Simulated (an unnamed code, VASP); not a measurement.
## Two plane-wave programs on Ba3CaF8

POSCAR

```
Ba3CaF8
1.0
    4.2281836925     -6.0378118374      0.0000000000
    4.2281836925      6.0378118374      0.0000000000
    0.0000000000      0.0000000000      4.2687737177
Ba F Ca
3 8 1
Direct
    0.0000000000      0.5000000000      0.0000000000
    0.5000000000      0.5000000000      0.5000000000
    0.5000000000      0.0000000000      0.0000000000
    0.3484087607      0.1122110806      0.5000000000
    0.1122110806      0.3484087607      0.5000000000
    0.8873347326      0.1126652674      0.0000000000
    0.6248599688      0.3751400312      0.0000000000
    0.3751400312      0.6248599688      0.0000000000
    0.1126652674      0.8873347326      0.0000000000
    0.8877889194      0.6515912393      0.5000000000
    0.6515912393      0.8877889194      0.5000000000
    0.0000000000      0.0000000000      0.5000000000
```

Contents of INCAR.step1:

```
SYSTEM = Ba3CaF8
ALGO = Normal
EDIFF = 1E-5
ENCUT = 520
GGA = PE
ISIF = 2
ISMEAR = 0
KPAR = 4
LASPH = .True.
LREAL = .False.
LWAVE = .True.
NBANDS = 60
NELM = 100
PREC = Accurate
SIGMA = 0.01
```

INCAR.step2

```
SYSTEM = Ba3CaF8
AEXX = 0.25
ALGO = Normal
EDIFF = 1E-7
ENCUT = 520
GGA = PE
ISIF = 2
ISMEAR = 0
ISTART = 1
KPAR = 4
LASPH = .True.
LCHARG = .True.
LHFCALC = .True.
LREAL = .False.
LVHAR = .True.
LWAVE = .False.
NBANDS = 60
NELM = 100
PREC = Accurate
PRECFOCK = Fast
SIGMA = 0.01
```

File KPOINTS:

```
k-points
0
Gamma
  2 2 4
  0 0 0
```

Input for the unnamed code:

```yaml
crystal:
  lattice:
    - [4.2281836925, -6.0378118374, 0.0]
    - [4.2281836925, 6.0378118374, 0.0]
    - [0.0, 0.0, 4.2687737177]
  atoms:
    - { symbol: Ba, position: [0.0, 0.5, 0.0] }
    - { symbol: F, position: [0.3484087607, 0.1122110806, 0.5] }
    - { symbol: F, position: [0.1122110806, 0.3484087607, 0.5] }
    - { symbol: Ba, position: [0.5, 0.5, 0.5] }
    - { symbol: F, position: [0.8873347326, 0.1126652674, 0.0] }
    - { symbol: F, position: [0.6248599688, 0.3751400312, 0.0] }
    - { symbol: Ca, position: [0.0, 0.0, 0.5] }
    - { symbol: F, position: [0.3751400312, 0.6248599688, 0.0] }
    - { symbol: F, position: [0.1126652674, 0.8873347326, 0.0] }
    - { symbol: Ba, position: [0.5, 0.0, 0.0] }
    - { symbol: F, position: [0.8877889194, 0.6515912393, 0.5] }
    - { symbol: F, position: [0.6515912393, 0.8877889194, 0.5] }
kpoints:
  mp_grid: { grid: [2, 2, 4] }
  band_path:
    path:
      - [0.0, 0.0, 0.0]
      - [-0.5, 0.5, 0.0]
      - [-0.3725994589, 0.6274005411, 0.0]
      - [0.3725994589, 0.3725994589, 0.0]
      - [0.0, 0.0, 0.5]
      - [0.3725994589, 0.3725994589, 0.5]
      - [-0.3725994589, 0.6274005411, 0.5]
      - [-0.5, 0.5, 0.5]
      - [0.0, 0.5, 0.0]
    npoints: 1
hamiltonian:
  xc: pbe0
scf:
  occupations: { method: fixed }
  n_extra_bands: 7
output:
  forces: true
  stress: true
  eigenvalues: true
  write_density: true
  write_potential: true
  elf: true
  volumetric_format: npy
```

Alike in both runs: task single point; functional PBE0; k mesh 2 × 2 × 4; no spin polarisation.

|  | VASP | unnamed code |
| --- | --- | --- |
| version | VASP 6.6.1 | unnamed code |
| potentials or method | VASP PAW PBE potentials, release 64 (Ba_sv, F, Ca_sv) | plane waves, PAW |
| plane-wave cutoff (eV) | 520 | 420 |
| occupations | gaussian, width 0.01 eV | fixed |
| valence electrons in the cell | 96 | 96 |

|  | VASP | unnamed code | unnamed code less VASP |
| --- | --- | --- | --- |
| gap on the k mesh at the Fermi level (eV) | 8.85 | 8.91 | +0.055 |
| pressure (GPa) | 1.4 | 0.4 | -0.93 |
| rms of the force components (eV/Å) | 0.004 | 0.022 | +0.0184 |

The unnamed code's warnings: stress exchange threshold loose, stress scf threshold loose.

The k mesh is coarse, so the values compare programs but aren't converged. Spin-orbit coupling is off throughout.

Time and hardware:

|  | unnamed code | VASP |
| --- | --- | --- |
| wall time | 98 s | not given |
| run on | 2 threads | 4 cores (one MPI rank each) |
| processor | AMD EPYC 7R13 (Zen 3) | Intel Xeon Platinum 8259CL (Skylake/Cascade Lake) |
| GPUs | 1 NVIDIA H100 GPU | none |
| launch command | not recorded | `mpirun -np 4 vasp_std > vasp.out` |

Each time is that of a single run on a shared host, so it is rough. A run may also have computed things that aren't shown. The unnamed code was a development build.
